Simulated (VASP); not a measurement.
**Dy2H: single point with PBE**

Dy2H:

```xyz
3
Lattice="3.6146 0.0000 0.0000 0.0000 3.6146 0.0000 0.0000 0.0000 5.2201" Properties=species:S:1:pos:R:3 pbc="T T T"
Dy    0.0000    1.8073    3.9931
Dy    1.8073    0.0000    1.2270
H     0.0000    0.0000    0.0000
```

```yaml
Program: VASP 6.6.1
Task: single point
Functional: PBE
Potentials_or_basis: VASP PAW PBE potentials, release 64 (Dy, H)
Cutoff: 690 eV
k_mesh: 10 × 10 × 8
Occupations: gaussian, width 0.1 eV
Spin: no spin polarisation
```

| Item | Value |
| --- | --- |
| Pressure | 0.3 GPa |
| Largest force | 0.121 eV/Å |
| Band gap on the k mesh | zero (an odd number of electrons rules out a gap without spin polarisation) |

Forces in eV/Å, atoms in the order of the input:
```
Dy   0.000  0.000 -0.121
Dy   0.000  0.000  0.121
H    0.000  0.000  0.000
```

Stress tensor (GPa, compression positive):
```
 0.57  0.00  0.00
 0.00  0.57  0.00
 0.00  0.00 -0.20
```

Levels at points of the mesh, in eV from the Fermi level:
```
           k point  band 17  band 18  band 19  band 20  band 21  band 22  band 23  band 24  band 25  band 26
(0.00, 0.00, 0.00)    -0.08    -0.08    -0.06    -0.01    -0.01     0.02     0.05     0.05     0.05     2.57
(0.50, 0.00, 0.00)    -0.11    -0.08    -0.08    -0.02     0.00     0.01     0.03     0.05     0.42     1.05
(0.50, 0.50, 0.00)    -0.10    -0.10    -0.06    -0.06     0.00     0.00     0.01     0.03     0.06     0.06
(0.00, 0.00, 0.50)    -0.08    -0.07    -0.07    -0.04    -0.04    -0.04     0.00     0.00     0.35     1.28
(0.50, 0.00, 0.50)    -0.12    -0.02     0.01     0.01     0.02     0.03     0.05     0.05     0.61     1.34
(0.50, 0.50, 0.50)    -0.11    -0.07    -0.07    -0.04     0.06     0.06     0.09     0.19     0.19     1.12
```

Run time: 8.9 min on 4 MPI ranks on AMD EPYC 7R43 64-Core Processor (Zen 3), with other jobs on the host, peak memory 0.65 GiB a rank.

Caveat: spin-orbit coupling is left out, which moves the levels of the heavy elements; semilocal functionals describe open f shells poorly, which spoils levels, moments and volumes. Spin polarisation is off, so any magnetic state and its effect on volume and gap are missing.
